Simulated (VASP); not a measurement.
Sr8Ti8HO24 (a cell with a defect), 41 atoms in the cell. The cell holds a defect, 41 atoms: a = 7.811 Å, b = 7.811 Å, c = 7.811 Å, α = 90.00°, β = 90.00°, γ = 90.00°. 

- Program: VASP 6.6.1
- Task: single point
- Functional: PBE
- Potentials or basis: VASP PAW PBE potentials, release 64 (Sr_sv, Ti_sv, O, H)
- Cutoff: 520 eV
- k mesh: 2 × 2 × 2
- Occupations: gaussian, width 0.05 eV
- Spin: collinear spin
- Dipole correction: no
- Charge: 1
- Further INCAR settings: LREAL = Auto; ALGO = Normal; EDIFF = 1e-06; NBANDS = 190; NELECT = 320.0

Potentials or basis: VASP PAW PBE potentials, release 64 (Sr_sv, Ti_sv, O, H).

Run with:

```console
$ cat potpaw_PBE.64/Sr_sv/POTCAR potpaw_PBE.64/Ti_sv/POTCAR potpaw_PBE.64/O/POTCAR potpaw_PBE.64/H/POTCAR > POTCAR
$ mpirun -np 1 vasp_std > vasp.out
```

Hardware: 1 × NVIDIA H100 80GB with 1 thread of AMD EPYC 7R13 Processor (Zen 3) (shared host).

**Question.** Estimate the wall time of this run.

**Answer.** It took 11 min on 1 × NVIDIA H100 80GB with 1 thread of AMD EPYC 7R13 Processor (Zen 3), on a shared host, peak memory 2.1 GiB. Counts: scf iterations 19, k points 8.
